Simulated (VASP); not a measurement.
Here is a VASP 6.6.1 calculation.

INCAR

```
SYSTEM = W12S23F
PREC = Accurate
ENCUT = 520
EDIFF = 1E-6
ISMEAR = -1
SIGMA = 0.01
LREAL = Auto
LASPH = .TRUE.
NELM = 100
ALGO = Normal
ISIF = 2
LWAVE = .FALSE.
LCHARG = .FALSE.
GGA = PE
NELECT = 312.0
NBANDS = 180
LUSENCCL = .FALSE.
```

Contents of KPOINTS:

```
Automatic mesh
0
G
  4 3 2
  0 0 0
```

File POSCAR:

```
W12S23F
1.0
    6.3600000000      0.0000000000      0.0000000000
   -4.7700000000      8.2618823520      0.0000000000
    0.0000000000      0.0000000000     12.5000000000
W F S
12 1 23
Direct
    0.1667973185      0.2223826587      0.2496574932
    0.1667914646      0.5556023408      0.2498723528
    0.1667880698      0.8890781101      0.2499574013
    0.6667079209      0.2222806746      0.2498510359
    0.6666384461      0.5556177753      0.2498232912
    0.6668724698      0.8891150446      0.2499570056
    0.3335712216      0.1105357319      0.7496085624
    0.3334264892      0.4446645147      0.7507339504
    0.3334191099      0.7779653251      0.7463338480
    0.8323034426      0.1107800259      0.7495609070
    0.8315774091      0.4420136709      0.7497809099
    0.8350625462      0.7799657218      0.7478395234
    0.1669860554      0.2225322835      0.6483629168
    0.1649226973      0.5513258612      0.6233483610
    0.1670920199      0.8917780900      0.6218835846
    0.6657593638      0.2213819419      0.6233156158
    0.6634709116      0.5530404908      0.6240513883
    0.6708393532      0.8920905167      0.6218599000
    0.3334189501      0.1111082293      0.1243638620
    0.3334714896      0.4446550929      0.1242851608
    0.3334934787      0.7779558031      0.1245596513
    0.8332656788      0.1111316982      0.1243627626
    0.8334291613      0.4445311346      0.1243688211
    0.8334880981      0.7779964784      0.1244659160
    0.1660005647      0.2213298847      0.8739200645
    0.1702880411      0.5572940916      0.8744842746
    0.1701680070      0.8899261709      0.8737743555
    0.6626336150      0.2169685084      0.8753665479
    0.6657124477      0.5573672840      0.8746893866
    0.6650212287      0.8901922025      0.8736969194
    0.3332555856      0.1114918628      0.3753037313
    0.3331805945      0.4441952721      0.3752652610
    0.3334370907      0.7778712057      0.3753790025
    0.8340147629      0.1115250982      0.3753032858
    0.8333554116      0.4444975493      0.3752760236
    0.8333394844      0.7778116547      0.3753369257
```

Potentials or basis: VASP PAW PBE potentials, release 64 (W_sv, F, S).

The run is started by

```bash
$ cat potpaw_PBE.64/W_sv/POTCAR potpaw_PBE.64/F/POTCAR potpaw_PBE.64/S/POTCAR > POTCAR
$ mpirun -np 1 vasp_std > vasp.out
```

(1) Predict the largest force.

## Answers

(1) 0.072 eV/Å.

Caveat: the cell carries a net charge on a neutralising background, which shifts energy and pressure.

The PBE single point behind this (36 atoms in its input) took 9.5 min of wall time on one NVIDIA H100 GPU, with one MPI rank of AMD EPYC 7R13 (Zen 3). The host and GPU were shared with other jobs, which can slow a run.
